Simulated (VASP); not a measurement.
Ge:

```
Ge
1.0
     3.99759    0.00000    0.00000
    -1.99879    3.46201    0.00000
     0.00000    0.00000    6.59938
Ge
4
Direct
  0.33333 0.66667 0.93710
  0.66667 0.33333 0.43710
  0.33333 0.66667 0.56290
  0.66667 0.33333 0.06290
```

This isn't the form of Ge at room conditions, which is diamond.

Program: VASP 6.6.1. Alike in all runs: task single point; potentials or basis VASP PAW PBE potentials, release 64 (Ge_d); no spin polarisation; cell as given.

**Question.** Order these runs on this cell by their band gap on the k mesh, lowest first.
A. level PBE; k mesh 5 × 5 × 2; cutoff (eV) 500; smearing fermi-dirac 0.04 eV
B. level B3LYP; k mesh 5 × 5 × 3; cutoff (eV) 520; smearing fermi-dirac 0.02 eV; grid for exact exchange (PRECFOCK) Normal; share of exact exchange 0.2
C. level PBEsol-based global hybrid with 25 % exact exchange; k mesh 4 × 4 × 2; cutoff (eV) 520; smearing fermi-dirac 0.05 eV; grid for exact exchange (PRECFOCK) Normal; share of exact exchange 0.25
D. level PBE-based screened hybrid with 25 % exact exchange; k mesh 4 × 4 × 2; cutoff (eV) 520; smearing fermi-dirac 0.05 eV; grid for exact exchange (PRECFOCK) Normal; share of exact exchange 0.25; screening parameter 0.3 1/Å

**Answer.** A (0.12 eV), D (0.29 eV), B (0.82 eV), C (1.09 eV).

Caveats: some runs use coarse meshes.

A k mesh can miss the band edges, odd and even meshes differently.

Time and hardware: 4 timed runs behind this (inputs of 4 atoms) took 24 s to 97 min of wall time each, on 1 to 2 MPI ranks of various AMD EPYC and Intel Xeon processors. Among them: PBE single point, 24 s on one MPI rank; B3LYP single point, 97 min on 2 MPI ranks. Launch command of the longest: `mpirun -np 2 vasp_std > vasp.out`. This isn't a like-for-like benchmark. The hosts were shared with other jobs.
